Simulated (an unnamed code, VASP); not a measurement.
## Mg4S in VASP and in the unnamed code

Contents of INCAR:

```
SYSTEM = Mg4S
ALGO = Normal
EDIFF = 1E-7
EDIFFG = -0.08
ENCUT = 600
GGA = PE
GGA_COMPAT = .False.
IBRION = 2
ISIF = 3
ISMEAR = 0
LASPH = .True.
LCHARG = .False.
LREAL = .False.
LWAVE = .False.
NELM = 120
NELMIN = 4
NSW = 36
PREC = Accurate
SIGMA = 0.2
```

File KPOINTS:

```
k-points
0
Gamma
  5 5 2
  0 0 0
```

POSCAR

```
Mg4S
1.0
    3.4000000000      0.0000000000      0.0000000000
   -1.7000000000      2.9444863700      0.0000000000
    0.0000000000      0.0000000000      9.4000000000
Mg S
4 1
Direct
    0.3333333300      0.6666666700      0.1500000000
    0.6666666700      0.3333333300      0.8500000000
    0.6666666700      0.3333333300      0.3800000000
    0.3333333300      0.6666666700      0.6200000000
    0.0000000000      0.0000000000      0.0000000000
```

Input for the unnamed code:

```yaml
crystal:
  lattice:
    - [3.4, 0.0, 0.0]
    - [-1.7, 2.94448637, 0.0]
    - [0.0, 0.0, 9.4]
  atoms:
    - { symbol: Mg, position: [0.33333333, 0.66666667, 0.15] }
    - { symbol: Mg, position: [0.66666667, 0.33333333, 0.85] }
    - { symbol: Mg, position: [0.66666667, 0.33333333, 0.38] }
    - { symbol: Mg, position: [0.33333333, 0.66666667, 0.62] }
    - { symbol: S, position: [0.0, 0.0, 0.0] }
basis:
  ecutwfc: 420
kpoints:
  mp_grid: { grid: [5, 5, 2] }
hamiltonian:
  xc: pbe
scf:
  occupations: { method: gaussian, width: 0.2 }
  lower_state_search: "off"
output:
  forces: true
  stress: true
  eigenvalues: true
relax:
  adjacent_minimum: "off"
  f_tol: 0.08
  max_steps: 16
  cell: { stress_tol: 0.8 }
```

Alike in both runs: task relaxation of cell and atoms; functional PBE; k mesh 5 × 5 × 2; occupations gaussian, width 0.2 eV; no spin polarisation.

|  | VASP | unnamed code |
| --- | --- | --- |
| version | VASP 6.6.1 | unnamed code |
| potentials or method | VASP PAW PBE potentials, release 64 (Mg, S), cutoff 600 eV | scalar-relativistic, plane waves, PAW |
| valence electrons in the cell | 14 | 46 |

|  | VASP | unnamed code | unnamed code less VASP |
| --- | --- | --- | --- |
| gap on the k mesh at the Fermi level, each at its own relaxed structure (eV) | none | none | - |
| relaxed volume (Å³/atom) | 22.45 | 22.45 | +0.002 |
| relaxed length of the cell vector where the two differ most in proportion (Å) | 10.494 | 10.447 | -0.0477 |

A gap of «none» marks a metal or a gap that the smearing closes. VASP's potentials hold 14 valence electrons a cell and the unnamed code's 46, so a difference there can come from the potentials and not from the codes.

The k mesh is coarse, so the values compare programs but aren't converged. Noted on VASP's run: the volume moved by over 15 %.

How long it took:

- unnamed code: 17 s of wall time on 1 thread of an AMD EPYC (Zen 3), started by `dft run input.yaml --threads 1 --pin off --max-ram 2560MiB --backend cpu --events-out ev --progress --plain --runs-dir out`.

Each time is that of a single run on a shared host, so it is rough. The unnamed code's time covers its whole relaxation, of 5 steps. The unnamed code was a development build.
